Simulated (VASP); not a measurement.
# GaSb in VASP: a series of runs, part 2 of 2

VASP 6.6.1. Earlier steps stand in the parts before.

**3. Single point, PBE+D3(BJ)**

This run uses another cell than the first one.

INCAR reads:

```
SYSTEM = GaSb
PREC = Accurate
ENCUT = 400
EDIFF = 1E-6
ISMEAR = 0
SIGMA = 0.01
LREAL = .FALSE.
LASPH = .TRUE.
NELM = 120
ALGO = Normal
ISIF = 2
LWAVE = .FALSE.
LCHARG = .TRUE.
LDIPOL = .TRUE.
IDIPOL = 3
DIPOL = 0.5 0.5 0.500
GGA = PE
IVDW = 12
LELF = .TRUE.
LVHAR = .TRUE.
LVACPOTAV = .TRUE.
NBANDS = 16
GGA_COMPAT = .FALSE.
NELMDL = -8
```

KPOINTS reads:

```
regular mesh
0
G
  9 9 1
  0 0 0
```

POSCAR reads:

```
GaSb
1.0
    4.1900000000      0.0000000000      0.0000000000
   -2.0950000000      3.6286464419      0.0000000000
    0.0000000000      0.0000000000     28.0000000000
Ga Sb
1 1
Direct
    0.3333333333      0.6666666667      0.5161964286
    0.6666666667      0.3333333333      0.4838035714
```

Potentials or basis: VASP PAW PBE potentials, release 64 (Ga_d, Sb).

On the command line:

```sh
> cat potpaw_PBE.64/Ga_d/POTCAR potpaw_PBE.64/Sb/POTCAR > POTCAR
> mpirun -np 1 vasp_std > vasp.out
```

OUTCAR:

```text
SYSTEM = GaSb
   PREC = Accurate
   ENCUT = 400
   EDIFF = 1E-6
   ISMEAR = 0
   LREAL = .FALSE.
   LASPH = .TRUE.
   NELM = 120
   ISIF = 2
   GGA = PE
   IVDW = 12
   NELMDL = -8
 IVDW          = 12

 ion  position               nearest neighbor table
   1  0.333  0.667  0.516-   2 2.58   2 2.58   2 2.58
   2  0.667  0.333  0.484-   1 2.58   1 2.58   1 2.58

  LATTYP: Found a hexagonal cell.
 ALAT       =     4.1900000000
 C/A-ratio  =     6.6825775656

  Lattice vectors:

 A1 = (   4.1900000000,   0.0000000000,   0.0000000000)
[... 406 lines left out ...]
 Edisp (eV)   -0.30609

 E8    (eV) :    -0.1533

  FORCE on cell =-STRESS in cart. coord.  units (eV):
  Direction    XX          YY          ZZ          XY          YZ          ZX
  --------------------------------------------------------------------------------------
  -------------------------------------------------------------------------------------
  Total       1.51053     1.51053    -0.38698     0.00000    -0.00000     0.00000
  in kB       5.68490     5.68490    -1.45642     0.00000    -0.00000     0.00000
  external pressure =        3.30 kB  Pullay stress =        0.00 kB

 VOLUME and BASIS-vectors are now :
 -----------------------------------------------------------------------------
  energy-cutoff  :      400.00
  volume of cell :      425.71
      direct lattice vectors                 reciprocal lattice vectors
     4.190000000  0.000000000  0.000000000     0.238663484  0.137792427  0.000000000
    -2.095000000  3.628646442  0.000000000     0.000000000  0.275584854  0.000000000
     0.000000000  0.000000000 28.000000000     0.000000000  0.000000000  0.035714286

 POSITION                                       TOTAL-FORCE (eV/Angst)
 -----------------------------------------------------------------------------------
     -0.00000      2.41910     14.45350         0.000000     -0.000000     -0.364245
      2.09500      1.20955     13.54650        -0.000000      0.000000      0.364245
 -----------------------------------------------------------------------------------
    total drift:                               -0.000004      0.000004     -0.000905

  FREE ENERGIE OF THE ION-ELECTRON SYSTEM (eV)
  ---------------------------------------------------
  free  energy   TOTEN  =        -6.7823856741 eV

  energy  without entropy=       -6.7823856741  energy(sigma->0) =       -6.78238567

 vacuum level on the upper side and lower side of the slab         0.877         1.502
```

OSZICAR:

```text
N       E                     dE             d eps       ncg     rms          rms(c)
DAV:   1     0.636099441501E+02    0.63610E+02   -0.61619E+03   480   0.640E+02
DAV:   2    -0.208314748599E+01   -0.65693E+02   -0.63485E+02   480   0.148E+02
DAV:   3    -0.653758102311E+01   -0.44544E+01   -0.44421E+01   520   0.425E+01
[... 17 lines left out ...]
DAV:  21    -0.647626575489E+01   -0.17571E-04   -0.36859E-07   344   0.196E-03    0.557E-04
DAV:  22    -0.647628924590E+01   -0.23491E-04   -0.13367E-06   424   0.259E-03    0.298E-04
DAV:  23    -0.647629320895E+01   -0.39630E-05   -0.65622E-08   400   0.122E-03    0.367E-04
DAV:  24    -0.647629523616E+01   -0.20272E-05   -0.38775E-08   376   0.844E-04    0.778E-05
DAV:  25    -0.647629541177E+01   -0.17561E-06   -0.35067E-09   416   0.373E-04
   1 F= -.67823857E+01 E0= -.67823857E+01  d E =-.825368E-34
```

Run time: 2.6 min. Hardware: 1 thread of AMD EPYC (Zen 3), shared host; peak memory 0.35 GiB.

What came out:

| Property | Result |
| --- | --- |
| Free energy | -6.7824 eV |
| Largest force | 0.364 eV/Å |
| Band gap on the k mesh | 0.47 eV (least direct gap 1.19 eV) |
| Dispersion energy per atom | -0.153 eV |

Forces on the atoms (eV/Å):
```
Ga   0.000  0.000 -0.364
Sb   0.000  0.000  0.364
```

Caveat: semilocal functionals underestimate gaps, and a narrow one can read as zero; spin-orbit coupling is left out, which moves the levels of the heavy elements.
